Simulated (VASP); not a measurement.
# Ga10GeO18 (a cell with a defect) in VASP: single point with PBE

Aim: the single point of Ga10GeO18 (a cell with a defect) with PBE.

Program: VASP 6.6.1. These are calculated values, not measurements. Logs are shortened: lines on timing, memory, paths and dates and some standing lists are left out, and cuts for length are marked.

### 1 The cell of the first run

The cell holds a defect, 29 atoms: a = 9.250 Å, b = 5.877 Å, c = 6.416 Å, α = 103.29°, β = 103.90°, γ = 90.00°.

### 2 Single point, PBE

Contents of INCAR:

```
  PREC = Accurate
  ENCUT = 520
  EDIFF = 1E-6
  ISMEAR = -1
  SIGMA = 0.01
  LREAL = False
  LASPH = True
  NELM = 120
  ALGO = Normal
  ISIF = 2
  LWAVE = False
  LCHARG = True
  GGA = PE
  LELF = True
  LVHAR = True
  NELECT = 254.0
  NBANDS = 146
  GGA_COMPAT = False
```

Contents of KPOINTS:

```
Automatic mesh
0
Gamma
  2 2 2
  0.5 0.5 0.5
```

Contents of POSCAR:

```
Ga10GeO18
1.0
    0.0000000000      9.2496621800      0.0000000000
   -1.3977182400      0.0000000000      5.7085775500
    6.2279771500     -1.5416103600      0.0067278600
Ge Ga O
1 10 18
Direct
    0.4396146800      0.6796176200      0.6778688300
    0.2121301500      0.3155818000      0.3139871200
    0.3034650000      0.1982654700      0.8072709400
    0.0348087200      0.7868476200      0.1975640400
    0.5523994600      0.3221522700      0.3131825000
    0.6354160600      0.2004119800      0.8214581000
    0.3538969900      0.8010185100      0.1734482300
    0.7949873000      0.6883751500      0.6904882700
    0.8903510600      0.3188795800      0.3295858000
    0.9641413600      0.2002052400      0.8146675300
    0.6946998900      0.7950406500      0.1788267500
    0.1640993000      0.7496055000      0.0219240700
    0.1643622200      0.2471957400      0.9767116400
    0.3001313300      0.4265562200      0.6420523800
    0.0521693300      0.5310835600      0.3210725800
    0.0562460000      0.1046916800      0.3432258900
    0.3040437600      0.8978392400      0.6463318000
    0.4956123900      0.7419978700     -0.0013053900
    0.4967845500      0.2627076300      0.9905933200
    0.6020712600      0.4362107000      0.6562300000
    0.3990256400      0.5741157600      0.3494562000
    0.3873356400      0.1172896000      0.3100977100
    0.6081275100      0.8778120200      0.6844808900
    0.8367038900      0.7475261900      0.0164893400
    0.8281010300      0.2511347900      0.9972944200
    0.9141446900      0.4207304900      0.6467882400
    0.7155520300      0.5642655800      0.3403046000
    0.7114473300      0.1093983400      0.3131981600
    0.9129581700      0.9106543100      0.6397763900
```

Potentials or basis: VASP PAW PBE potentials, release 64 (Ge_d, Ga_d, O).

Started as:

```bash
$ cat potpaw_PBE.64/Ge_d/POTCAR potpaw_PBE.64/Ga_d/POTCAR potpaw_PBE.64/O/POTCAR > POTCAR
$ mpirun -np 1 vasp_std > vasp.out
```

OUTCAR:

```text
PREC = Accurate
   ENCUT = 520
   EDIFF = 1E-6
   ISMEAR = -1
   LREAL = False
   LASPH = True
   NELM = 120
   ISIF = 2
   GGA = PE
   NELECT = 254.0

 ion  position               nearest neighbor table
   1  0.440  0.680  0.678-  17 1.80  14 1.91  23 1.93  18 1.94  21 2.00  20 2.08
   2  0.212  0.316  0.314-  15 1.95  16 1.97  22 2.00  14 2.02  13 2.04  21 2.24
   3  0.303  0.198  0.807-  17 1.83  13 1.86  19 1.87  14 1.89
   4  0.035  0.787  0.198-  12 1.81  15 1.84  16 1.87  24 1.90
   5  0.552  0.322  0.313-  28 1.93  22 1.94  19 1.96  27 2.02  21 2.06  20 2.08
   6  0.635  0.200  0.821-  25 1.85  19 1.86  23 1.89  20 1.91
   7  0.354  0.801  0.173-  12 1.78  22 1.85  18 1.90  21 1.92
   8  0.795  0.688  0.690-  29 1.84  26 1.93  24 1.98  23 2.05  27 2.14  20 2.26
   9  0.890  0.319  0.330-  26 1.94  15 1.97  16 1.98  25 2.01  28 2.03  27 2.17
  10  0.964  0.200  0.815-  29 1.80  26 1.86  13 1.88  25 1.90
  11  0.695  0.795  0.179-  28 1.84  24 1.85  27 1.87  18 1.91
  12  0.164  0.750  0.022-   7 1.78   4 1.81
  13  0.164  0.247  0.977-   3 1.86  10 1.88   2 2.04
  14  0.300  0.427  0.642-   3 1.89   1 1.91   2 2.02
  15  0.052  0.531  0.321-   4 1.84   2 1.95   9 1.97
  16  0.056  0.105  0.343-   4 1.87   2 1.97   9 1.98
  17  0.304  0.898  0.646-   1 1.80   3 1.83
  18  0.496  0.742  0.999-   7 1.90  11 1.91   1 1.94
  19  0.497  0.263  0.991-   6 1.86   3 1.87   5 1.96
  20  0.602  0.436  0.656-   6 1.91   1 2.08   5 2.08   8 2.26
  21  0.399  0.574  0.349-   7 1.92   1 2.00   5 2.06   2 2.24
  22  0.387  0.117  0.310-   7 1.85   5 1.94   2 2.00
  23  0.608  0.878  0.684-   6 1.89   1 1.93   8 2.05
  24  0.837  0.748  0.016-  11 1.85   4 1.90   8 1.98
  25  0.828  0.251  0.997-   6 1.85  10 1.90   9 2.01
  26  0.914  0.421  0.647-  10 1.86   8 1.93   9 1.94
  27  0.716  0.564  0.340-  11 1.87   5 2.02   8 2.14   9 2.17
  28  0.711  0.109  0.313-  11 1.84   5 1.93   9 2.03
  29  0.913  0.911  0.640-  10 1.80   8 1.84

  LATTYP: Found a triclinic cell.
 ALAT       =     5.8771994966
 B/A-ratio  =     1.6412011407
 C/A-ratio  =     2.7541529852
 COS(alpha) =     0.0064926560
 COS(beta)  =     0.5439765005
 COS(gamma) =     0.7621873503

  Lattice vectors:

 A1 = (   1.3977182400,   0.0000000000,  -5.7085775500)
 A2 = (   7.6256953900,  -1.5416103600,  -5.7018496900)
 A3 = (  -9.6605178200,  -6.1664414600, -11.4306108200)

Analysis of symmetry for initial positions (statically):
=====================================================================
 Subroutine PRICEL returns:
 Original cell was already a primitive cell.

 Routine SETGRP: Setting up the symmetry group for a
 triclinic supercell.

 Subroutine GETGRP returns: Found  1 space group operations
 (whereof  1 operations were pure point group operations)
 out of a pool of  2 trial point group operations.

The static configuration has the point symmetry C_1 .

Analysis of symmetry for dynamics (positions and initial velocities):
=====================================================================
 Subroutine PRICEL returns:
 Original cell was already a primitive cell.

 Routine SETGRP: Setting up the symmetry group for a
 triclinic supercell.

 Subroutine GETGRP returns: Found  1 space group operations
 (whereof  1 operations were pure point group operations)
 out of a pool of  2 trial point group operations.

The dynamic configuration has the point symmetry C_1 .

 Subroutine INISYM returns: Found  1 space group operations
 (whereof  1 operations are pure point group operations),
 and found     1 'primitive' translations

----------------------------------------------------------------------------------------

                                     Primitive cell

  volume of cell :     328.9392

  direct lattice vectors                    reciprocal lattice vectors
     0.000000000  9.249662180  0.000000000     0.026753887  0.108112056  0.006550563
    -1.397718240  0.000000000  5.708577550    -0.000189185  0.000000000  0.175128666
     6.227977150 -1.541610360  0.006727860     0.160523321  0.000000000  0.039303377

  length of vectors
     9.249662180  5.877199497  6.415941641     0.111565663  0.175128768  0.165264914

  position of ions in fractional coordinates (direct lattice)
     0.439614680  0.679617620  0.677868830
     0.212130150  0.315581800  0.313987120
     0.303465000  0.198265470  0.807270940
     0.034808720  0.786847620  0.197564040
     0.552399460  0.322152270  0.313182500
     0.635416060  0.200411980  0.821458100
[... 21 lines left out ...]
     0.711447330  0.109398340  0.313198160
     0.912958170  0.910654310  0.639776390

  ion indices of the primitive-cell ions
   primitive index   ion index
                 1           1
                 2           2
                 3           3
                 4           4
                 5           5
                 6           6
[... 21 lines left out ...]
                28          28
                29          29

----------------------------------------------------------------------------------------

 KPOINTS: Automatic mesh

Automatic generation of k-mesh.
 Grid dimensions read from file:
 generate k-points for:    2    2    2

 Generating k-lattice:

  Cartesian coordinates                     Fractional coordinates (reciprocal lattice)
     0.013376943  0.054056028  0.003275281     0.500000000  0.000000000  0.000000000
    -0.000094593  0.000000000  0.087564333     0.000000000  0.500000000  0.000000000
     0.080261660  0.000000000  0.019651688     0.000000000 -0.000000000  0.500000000

  Length of vectors
     0.055782831  0.087564384  0.082632457

  Shift w.r.t. Gamma in fractional coordinates (k-lattice)
     0.500000000  0.500000000  0.500000000

 Subroutine IBZKPT returns following result:
 ===========================================

 Found      4 irreducible k-points:

 Following reciprocal coordinates:
            Coordinates               Weight
  0.250000  0.250000  0.250000      2.000000
 -0.250000  0.250000  0.250000      2.000000
  0.250000 -0.250000  0.250000      2.000000
 -0.250000 -0.250000  0.250000      2.000000
   k-points           NKPTS =      4   k-points in BZ     NKDIM =      4   number of bands    NBANDS=    146
   number of dos      NEDOS =    301   number of ions     NIONS =     29
   total plane-waves  NPLWV = 161280
   dimension x,y,z NGX =    70 NGY =   48 NGZ =   48
   dimension x,y,z NGXF=   140 NGYF=   96 NGZF=   96
   ions per type =               1  10  18
   NGX,Y,Z   is equivalent  to a cutoff of  12.58, 13.58, 12.44 a.u.
   NGXF,Y,Z  is equivalent  to a cutoff of  25.16, 27.16, 24.87 a.u.
 SYSTEM =  unknown system
   PREC   = accura    normal or accurate (medium, high low for compatibility)
   ISTART =      0    job   : 0-new  1-cont  2-samecut
   ICHARG =      2    charge: 1-file 2-atom 10-const
   ISPIN  =      1    spin polarized calculation?
   LNONCOLLINEAR =      F non collinear calculations
   LSORBIT =      F    spin-orbit coupling
   LASPH  =      T    aspherical Exc in radial PAW
   ENCUT  =  520.0 eV  38.22 Ry    6.18 a.u.  17.20 10.93 11.93*2*pi/ulx,y,z
   NELM   =    120;   NELMIN=  2; NELMDL= -5     # of ELM steps
   EDIFF  = 0.1E-05   stopping-criterion for ELM
   LREAL  =      F    real-space projection
   EDIFFG = 0.1E-04   stopping-criterion for IOM
   NSW    =      0    number of steps for IOM
   IBRION =     -1    ionic relax: 0-MD 1-quasi-New 2-CG
   NFREE  =      0    steps in history (QN), initial steepest desc. (CG)
   ISIF   =      2    stress and relaxation
   ISYM   =      2    0-nonsym 1-usesym 2-fastsym
   POTIM  = 0.5000    time-step for ionic-motion
   TEBEG  =    0.0;   TEEND  =   0.0 temperature during run
   PSTRESS=    0.0 pullay stress
   NELECT =     254.0000    total number of electrons
   NUPDOWN=      -1.0000    fix difference up-down
   EMIN   =  10.00;   EMAX   =-10.00  energy-range for DOS
   EFERMI =   0.00;   METHOD = LEGACY
   ISMEAR =    -1;   SIGMA  =   0.01  broadening in eV -4-tet -1-fermi 0-gaus
   EFERMI_NEDOS =   21; number of points for ismear=-14 and -15
   IALGO  =     38    algorithm
   IMIX   =      4    mixing-type and parameters
     AMIX     =   0.40;   BMIX     =  1.00
     AMIX_MAG =   1.60;   BMIX_MAG =  1.00
  volume/ion in A,a.u.               =      11.34        76.54
  Fermi-wavevector in a.u.,A,eV,Ry     =   1.501922  2.838222 30.691630  2.255771
  Thomas-Fermi vector in A             =   2.613230
   LORBIT       =      0    0 simple, 1 ext, 2 COOP (PROOUT), +10 PAW based schemes
   GGA     = PE    functional components
   LHFCALC =     F    Hartree Fock is set to
   AEXX    =    0.0000 exact exchange contribution
   IVDW    =     0    specifies the selected vdW correction
   LEPSILON=     F    determine dielectric tensor
   LRPA    =     F    only Hartree local field effects (RPA)
 non-spin polarized calculation
  energy-cutoff  :      520.00
  volume of cell :      328.94
 maximum number of plane-waves:      8867
 NGX is ok and might be reduce to    70
   NGX = 35   NGY = 21   NGZ = 23

 number of electron     254.0000020 magnetization

 Free energy of the ion-electron system (eV)
  ---------------------------------------------------
  ext. energy  EPLUGINS =         0.00000000
  ---------------------------------------------------
  free energy    TOTEN  =      -163.49854460 eV

  energy without entropy =     -163.49854460  energy(sigma->0) =     -163.49854460

 E-fermi :   3.6929     XC(G=0): -11.1426

 val. band max:        3.4014309445   @ k =  -0.2500   0.2500   0.2500
 cond. band min:       6.2794479122   @ k =  -0.2500  -0.2500   0.2500
 fundamental gap:      2.8780169677
 Fermi energy:         3.6928874792

 k-point     1 :       0.2500    0.2500    0.2500
  band No.  band energies     occupation
      1     -21.0027      2.00000
      2     -20.9723      2.00000
      3     -20.8270      2.00000
      4     -20.8054      2.00000
      5     -20.7671      2.00000
      6     -15.8154      2.00000
[... 131 lines left out ...]
    138      10.3438      0.00000
    139      10.7190      0.00000

 k-point     2 :      -0.2500    0.2500    0.2500
  band No.  band energies     occupation
      1     -21.0027      2.00000
      2     -20.9723      2.00000
      3     -20.8270      2.00000
      4     -20.8054      2.00000
      5     -20.7671      2.00000
      6     -15.8267      2.00000
[... 131 lines left out ...]
    138      10.2517      0.00000
    139      10.8162      0.00000

 k-point     3 :       0.2500   -0.2500    0.2500
  band No.  band energies     occupation
      1     -21.0027      2.00000
      2     -20.9723      2.00000
      3     -20.8270      2.00000
      4     -20.8054      2.00000
      5     -20.7671      2.00000
      6     -15.8893      2.00000
[... 131 lines left out ...]
    138      10.1130      0.00000
    139      10.3451      0.00000

 k-point     4 :      -0.2500   -0.2500    0.2500
  band No.  band energies     occupation
      1     -21.0027      2.00000
      2     -20.9723      2.00000
      3     -20.8270      2.00000
      4     -20.8054      2.00000
      5     -20.7671      2.00000
      6     -15.8979      2.00000
[... 131 lines left out ...]
    138      10.1749      0.00000
    139      10.3471      0.00000
 [bands above 139 left out]

------------------------ aborting loop because EDIFF is reached ----------------------------------------

  FORCE on cell =-STRESS in cart. coord.  units (eV):
  Direction    XX          YY          ZZ          XY          YZ          ZX
  --------------------------------------------------------------------------------------
  -------------------------------------------------------------------------------------
  Total       20.3629442     22.0594144     22.0234873     -0.5436024      0.1369462     -0.5889073
  in kB       99.1826054    107.4456703    107.2706789     -2.6477459      0.6670292     -2.8684141
  external PRESSURE =     104.6329849 kB  Pullay stress =       0.0000000 kB

 VOLUME and BASIS-vectors are now :
 -----------------------------------------------------------------------------
  energy-cutoff  :      520.00
  volume of cell :      328.94
      direct lattice vectors                 reciprocal lattice vectors
     0.000000000  9.249662180  0.000000000     0.026753887  0.108112056  0.006550563
    -1.397718240  0.000000000  5.708577550    -0.000189185  0.000000000  0.175128666
     6.227977150 -1.541610360  0.006727860     0.160523321  0.000000000  0.039303377

 POSITION                                       TOTAL-FORCE (eV/Angst)
 -----------------------------------------------------------------------------------
      3.27184      3.02128      3.88421         0.009721     -0.023238      0.011854
      1.51441      1.47809      1.80364         0.009601      0.006448     -0.001157
      4.75055      1.56245      1.13725        -0.015334     -0.019671     -0.018412
      0.13063      0.01740      4.49311         0.038607     -0.018692      0.026293
      1.50022      4.62670      1.84114        -0.004842     -0.007275     -0.002506
      4.83590      4.61102      1.14959        -0.001798     -0.007167     -0.021396
[... 21 lines left out ...]
      1.79768      6.09782      0.62662         0.004897     -0.029042     -0.043458
      2.71167      7.45827      5.20285        -0.052727      0.052276      0.020115
 -----------------------------------------------------------------------------------
    total drift:                               -0.001595     -0.000298     -0.001404

  FREE ENERGIE OF THE ION-ELECTRON SYSTEM (eV)
  ---------------------------------------------------
  free  energy   TOTEN  =      -163.4985445956 eV

  energy  without entropy=     -163.4985445956  energy(sigma->0) =     -163.49854460
```

Wall time 5.6 min (1 thread of AMD EPYC 7R13 (Zen 3), shared host); peak memory 0.42 GiB.

What came out:

| Property | Result |
| --- | --- |
| Free energy | -163.4985 eV |
| Largest force | 0.077 eV/Å |

Forces in eV/Å, atoms in the order of the input:
```
Ge   0.010 -0.023  0.012
Ga   0.010  0.006 -0.001
Ga  -0.015 -0.020 -0.018
Ga   0.039 -0.019  0.026
Ga  -0.005 -0.007 -0.003
Ga  -0.002 -0.007 -0.021
Ga  -0.005 -0.002  0.008
Ga  -0.004 -0.004 -0.017
Ga   0.006  0.001  0.001
Ga  -0.018  0.015 -0.025
Ga   0.008  0.024  0.033
O   -0.062  0.042 -0.006
O    0.030 -0.023  0.004
O    0.009 -0.030  0.025
O    0.000 -0.014  0.013
O    0.017  0.016 -0.035
O    0.019 -0.040  0.001
O   -0.049  0.030 -0.022
O    0.011  0.044  0.014
O   -0.013  0.014  0.023
O    0.017  0.014  0.015
O    0.024 -0.028 -0.004
O   -0.008  0.011 -0.002
O   -0.009 -0.007 -0.003
O    0.035 -0.003  0.011
O   -0.012  0.008 -0.009
O    0.017 -0.021  0.002
O    0.005 -0.029 -0.043
O   -0.053  0.052  0.020
```

Levels at points of the mesh, in eV from the Fermi level:
```csv
k point,band 125,band 126,band 127,band 128,band 129,band 130
"(0.25, 0.25, 0.25)",-0.74,-0.47,-0.31,3.20,3.97,4.44
```

Caveat: the k points lie up to 0.55 Å⁻¹ apart; the cell carries a net charge on a neutralising background, which shifts energy and pressure; the cell is charged against a uniform background, so pressure and absolute levels hang on convention.
